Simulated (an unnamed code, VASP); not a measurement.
## Two plane-wave programs on Mo2H3

```
H Mo
1.0
     3.02510    0.00000    0.00000
    -1.51255    2.61981    0.00000
     0.00000    0.00000    4.91700
H Mo
3 2
Direct
  0.66667 0.33333 0.38114
  0.33333 0.66667 0.61886
  0.00000 0.00000 0.00000
  0.66667 0.33333 0.77471
  0.33333 0.66667 0.22529
```

Change from the starting cell: species swapped into the Dy2O3 type (P-3m1, No. 164).

Alike in both runs: functional PBE; k mesh 12 × 12 × 8; occupations gaussian, width 0.1 eV; no spin polarisation.

The unnamed code relaxed the structure, and its values are those at the end. VASP's run is a single point on that final structure, the one shown.

|  | VASP | unnamed code |
| --- | --- | --- |
| version | VASP 6.6.1 | unnamed code |
| potentials or method | VASP PAW PBE potentials, release 64 (H, Mo_sv), cutoff 520 eV | scalar-relativistic, plane waves, PAW |
| valence electrons in the cell | 31 | 31 |

|  | VASP | unnamed code | unnamed code less VASP |
| --- | --- | --- | --- |
| gap on the k mesh at the Fermi level (eV) | none | none | - |
| pressure (GPa) | 0.3 | 0.0 | -0.25 |

A gap of «none» marks a metal or a gap that the smearing closes.

Run times:

- unnamed code: 67 s of wall time on 1 thread of an Intel Xeon Platinum 8259CL (Skylake/Cascade Lake), started by `dft run input.yaml --threads 1 --pin off --max-ram 2560MiB --backend cpu --events-out ev --progress --plain --runs-dir out`.

Each time is that of a single run on a shared host, so it is rough. The unnamed code's time covers its whole relaxation, of 7 steps. The unnamed code was a development build. These times show the scale of the cost.
